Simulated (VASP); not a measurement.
Write the native input for VASP 6.6.1 that does the following.

| Item | Value |
| --- | --- |
| Task | single point |
| Functional | r2SCAN |
| Potentials or basis | VASP PAW PBE potentials, release 64 (Pt_sv_GW) |
| Cutoff | 630 eV |
| k mesh | 18 × 18 × 10 |
| Occupations | gaussian, width 0.15 eV |
| Spin | no spin polarisation |
| Dipole correction | no |
| Further INCAR settings | ALGO = Normal; EDIFF = 1e-06; NBANDS = 25 |

Pt:

```
Pt
1.0
     2.76067    0.00000    0.00000
    -1.38033    2.39081    0.00000
     0.00000    0.00000    4.91194
Pt
2
Direct
  0.66667 0.33333 0.75000
  0.33333 0.66667 0.25000
```

This cell differs from its parent crystal: strain +0.000 along x and y, +0.025 along z.

The input as run:

POSCAR

```
Pt
1.0
    2.7606656158      0.0000000000      0.0000000000
   -1.3803328079      2.3908065546      0.0000000000
    0.0000000000      0.0000000000      4.9119373500
Pt
2
Direct
    0.6666666667      0.3333333333      0.7500000000
    0.3333333333      0.6666666667      0.2500000000
```

INCAR.step1

```
ALGO     = Normal         # electronic algorithm
EDIFF    = 1E-5           # SCF threshold, eV
ENCUT    = 630            # plane-wave cutoff, eV
GGA      = PE             # functional
GGA_COMPAT= F            
ISMEAR   = 0              # smearing method
LASPH    = T              # aspherical terms in the spheres
LCHARG   = F              # write CHGCAR
LREAL    = F              # projectors in reciprocal space
LWAVE    = T              # write WAVECAR
NBANDS   = 25             # bands
NELM     = 120            # most SCF steps
PREC     = Accurate       # precision mode
SIGMA    = 0.15           # smearing width, eV
```

INCAR.step2

```
ALGO     = Normal         # electronic algorithm
EDIFF    = 1E-6           # SCF threshold, eV
ENCUT    = 630            # plane-wave cutoff, eV
GGA_COMPAT= F            
ISIF     = 2              # what is computed and relaxed
ISMEAR   = 0              # smearing method
ISTART   = 1            
LASPH    = T              # aspherical terms in the spheres
LCHARG   = T              # write CHGCAR
LELF     = T              # ELF
LMIXTAU  = T            
LREAL    = F              # projectors in reciprocal space
LVHAR    = T            
LWAVE    = F              # write WAVECAR
METAGGA  = R2SCAN         # meta-GGA
NBANDS   = 25             # bands
NELM     = 120            # most SCF steps
PREC     = Accurate       # precision mode
SIGMA    = 0.15           # smearing width, eV
```

KPOINTS

```
k-points
0
Gamma
  18 18 10
```

Potentials or basis: VASP PAW PBE potentials, release 64 (Pt_sv_GW).

The run is started by

```console
$ cat potpaw_PBE.64/Pt_sv_GW/POTCAR > POTCAR
$ cp INCAR.step1 INCAR
$ mpirun -np 1 vasp_std > vasp.out
$ cp INCAR.step2 INCAR
$ mpirun -np 1 vasp_std > vasp.out
```

It gave:

```json
{"Pressure": "-11.7 GPa", "Band gap on the k mesh": "zero (bands 18 and 19 overlap by 1.38 eV)"}
```

Caveat: the cell differs from its parent crystal (strain +0.000 along x and y, +0.025 along z); the cell stands under tension; the PAW data sets were made with another functional, which shifts forces and pressure a little; spin-orbit coupling is left out, which moves the levels of the heavy elements.

It took 12 min on 1 thread of Intel(R) Xeon(R) Platinum 8259CL CPU @ 2.50GHz (Skylake/Cascade Lake) (shared host), peak memory 0.33 GiB.
